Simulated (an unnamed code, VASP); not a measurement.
**Al16Cu: VASP beside the unnamed code**

INCAR

```
SYSTEM = Al16Cu
PREC = Accurate ; ENCUT = 520
EDIFF = 1E-7 ; ISMEAR = 0
SIGMA = 0.1 ; LREAL = Auto
LASPH = .TRUE. ; NELM = 100
ALGO = Normal ; ISIF = 2
LWAVE = .FALSE. ; LCHARG = .TRUE.
LDIPOL = .TRUE. ; IDIPOL = 3
DIPOL = 0.5 0.5 0.301 ; GGA = PE
IVDW = 12 ; LELF = .TRUE.
LVHAR = .TRUE. ; LVACPOTAV = .TRUE.
NBANDS = 44
```

KPOINTS

```
regular mesh
0
G
  5 4 1
  0 0 0
```

File POSCAR:

```
Al16Cu
1.0
    5.6314608543      0.0000000000      0.0000000000
    0.0000000000      7.9640883162      0.0000000000
    0.0000000000      0.0000000000     21.3288851192
Al Cu
16 1
Direct
    0.2500000000      0.2500000000      0.1875391038
    0.2500000000      0.7500000000      0.1875391038
    0.7500000000      0.2500000000      0.1875391038
    0.7500000000      0.7500000000      0.1875391038
    0.0000000000      0.0000000000      0.2535465489
    0.0000000000      0.5000000000      0.2535465489
    0.5000000000      0.0000000000      0.2535465489
    0.5000000000      0.5000000000      0.2535465489
    0.2500000000      0.2500000000      0.3225569796
    0.2500000000      0.7500000000      0.3225569796
    0.7500000000      0.2500000000      0.3225569796
    0.7500000000      0.7500000000      0.3225569796
    0.0000000000      0.0000000000      0.3858094351
    0.0000000000      0.5000000000      0.3858094351
    0.5000000000      0.0000000000      0.3858094351
    0.5000000000      0.5000000000      0.3858094351
    0.0000000000      0.1250000000      0.5170868078
```

Input for the unnamed code:

```yaml
crystal:
  lattice:
    - [5.6314608543, 0.0, 0.0]
    - [0.0, 7.9640883162, 0.0]
    - [0.0, 0.0, 21.3288851192]
  atoms:
    - { symbol: Al, position: [0.25, 0.25, 0.1875391038] }
    - { symbol: Al, position: [0.25, 0.75, 0.1875391038] }
    - { symbol: Al, position: [0.75, 0.25, 0.1875391038] }
    - { symbol: Al, position: [0.75, 0.75, 0.1875391038] }
    - { symbol: Al, position: [0.0, 0.0, 0.2535465489] }
    - { symbol: Al, position: [0.0, 0.5, 0.2535465489] }
    - { symbol: Al, position: [0.5, 0.0, 0.2535465489] }
    - { symbol: Al, position: [0.5, 0.5, 0.2535465489] }
    - { symbol: Al, position: [0.25, 0.25, 0.3225569796] }
    - { symbol: Al, position: [0.25, 0.75, 0.3225569796] }
    - { symbol: Al, position: [0.75, 0.25, 0.3225569796] }
    - { symbol: Al, position: [0.75, 0.75, 0.3225569796] }
    - { symbol: Al, position: [0.0, 0.0, 0.3858094351] }
    - { symbol: Al, position: [0.0, 0.5, 0.3858094351] }
    - { symbol: Al, position: [0.5, 0.0, 0.3858094351] }
    - { symbol: Al, position: [0.5, 0.5, 0.3858094351] }
    - { symbol: Cu, position: [0.0, 0.125, 0.5170868078] }
basis:
  ecutwfc: 420
kpoints:
  mp_grid: { grid: [5, 4, 1] }
hamiltonian:
  xc: pbe
  pseudopotentials: { kind: paw, paw: { folder: soft_1 } }
  dispersion: d3bj
scf:
  occupations: { method: gaussian, width: 0.1 }
output:
  forces: true
  eigenvalues: true
efield:
  axis: 3
  dipole_correction: true
  ramp_width: 0.04
```

Alike in both runs: task single point; functional PBE; dispersion D3(BJ); k mesh 5 × 4 × 1; occupations gaussian, width 0.1 eV; no spin polarisation.

|  | VASP | unnamed code |
| --- | --- | --- |
| version | VASP 6.6.1 | unnamed code |
| potentials or method | VASP PAW PBE potentials, release 64 (Al, Cu) | scalar-relativistic, plane waves, PAW |
| plane-wave cutoff (eV) | 520 | 420 |
| valence electrons in the cell | 59 | 67 |

The unnamed code gave:

```
gap on the k mesh at the Fermi level (eV)  : none
rms of the force components (eV/Å)         : 0.235
work function, face that differs most (eV) : 4.20
```

Problem. Estimate VASP's values.

Solution. gap on the k mesh at the Fermi level (eV): none; rms of the force components (eV/Å): 0.233; work function, face that differs most (eV): 4.19.

Atom by atom the forces differ by 0.002 eV/Å (rms over components). A gap of «none» marks a metal or a gap that the smearing closes. VASP's potentials hold 59 valence electrons a cell and the unnamed code's 67, so a difference there can come from the potentials and not from the codes.

How long it took:

|  | VASP | unnamed code |
| --- | --- | --- |
| wall time | not given | 45 s |
| run on | 1 core | 1 thread |
| processor | AMD EPYC 9R45 (Zen 5) | Arm Neoverse V2 |
| launch command | `mpirun -np 1 vasp_std > vasp.out` | `dft run input.yaml --threads 1 --pin off --max-ram 3072MiB --backend cpu --events-out ev --progress --plain --runs-dir out` |

Each run was timed once on a host shared with other jobs, which can slow it. A run may also have computed things that aren't shown. The unnamed code was a development build.
